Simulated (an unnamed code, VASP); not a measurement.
# One calculation of Na, two programs

INCAR

```
PREC = Accurate
ENCUT = 520
EDIFF = 1E-7
ISMEAR = -1
SIGMA = 0.1
LREAL = False
LASPH = True
NELM = 60
ALGO = Normal
ISIF = 2
LWAVE = False
LCHARG = False
GGA = PE
NBANDS = 22
```

The input KPOINTS:

```
Automatic mesh
0
Gamma
  11 11 3
```

POSCAR

```
Na
1.0
    3.7986328195      0.0000000000      0.0000000000
   -1.8993164098      3.2897125214      0.0000000000
    0.0000000000      0.0000000000     12.3400064979
Na
4
Direct
    0.0000000000      0.0000000000      1.0000000000
    0.0000000000      0.0000000000      0.5000000000
    0.3333333333      0.6666666667      0.2500000000
    0.6666666667      0.3333333333      0.7500000000
```

Input for the unnamed code:

```yaml
crystal:
  lattice:
    - [3.7986328195, 0.0, 0.0]
    - [-1.8993164098, 3.2897125214, 0.0]
    - [0.0, 0.0, 12.3400064979]
  atoms:
    - { symbol: Na, position: [0.0, 0.0, 1.0] }
    - { symbol: Na, position: [0.0, 0.0, 0.5] }
    - { symbol: Na, position: [0.3333333333, 0.6666666667, 0.25] }
    - { symbol: Na, position: [0.6666666667, 0.3333333333, 0.75] }
hamiltonian:
  xc: pbe
  pseudopotentials:
    kind: paw
    paw:
      Na: "pseudopotentials/Na.paw"
basis:
  ecutwfc: 420
  fft_grid_basis: typed
kpoints:
  mp_grid: { grid: [11, 11, 3], shift: [0, 0, 0] }
magnetization:
  spin_polarized: false
scf:
  occupations: { method: fermi_dirac, width: 0.1 }
  lower_state_search: "off"
output:
  stress: true
```

Alike in both runs: task single point; functional PBE; k mesh 11 × 11 × 3; occupations fermi-dirac, width 0.1 eV; no spin polarisation.

```csv
,VASP,unnamed code
version,VASP 6.6.1,unnamed code
potentials or method,"VASP PAW PBE potentials, release 64 (Na_pv)","plane waves (420 eV) with PAW, scalar-relativistic"
plane-wave cutoff (eV),520,420
valence electrons in the cell,28,36
```

|  | VASP | unnamed code | unnamed code less VASP |
| --- | --- | --- | --- |
| pressure (GPa) | -0.3 | -0.3 | 0.00 |
| traceless stress, the component that is largest in VASP (GPa) | 0.13 | 0.13 | -0.002 |

With one functional, cell and mesh, what is left measures potentials, basis and numerics. VASP's potentials hold 28 valence electrons a cell and the unnamed code's 36, so a difference there can come from the potentials and not from the codes.

How long it took:

|  | unnamed code | VASP |
| --- | --- | --- |
| wall time | 7 s | not given |
| run on | 1 thread | 1 core |
| processor | Intel Xeon Platinum 8259CL (Skylake/Cascade Lake) | Intel Xeon 6975P-C (Granite Rapids) |
| launch command | `dft run input.yaml --threads 1 --pin off --max-ram 3584MiB --backend cpu --events-out ev --progress --plain --runs-dir out` | `mpirun -np 1 vasp_std > vasp.out` |

Each run was timed once on a shared host, so it is rough. A run may also have computed things that aren't shown. The unnamed code was a development build. These times show the scale of the cost.
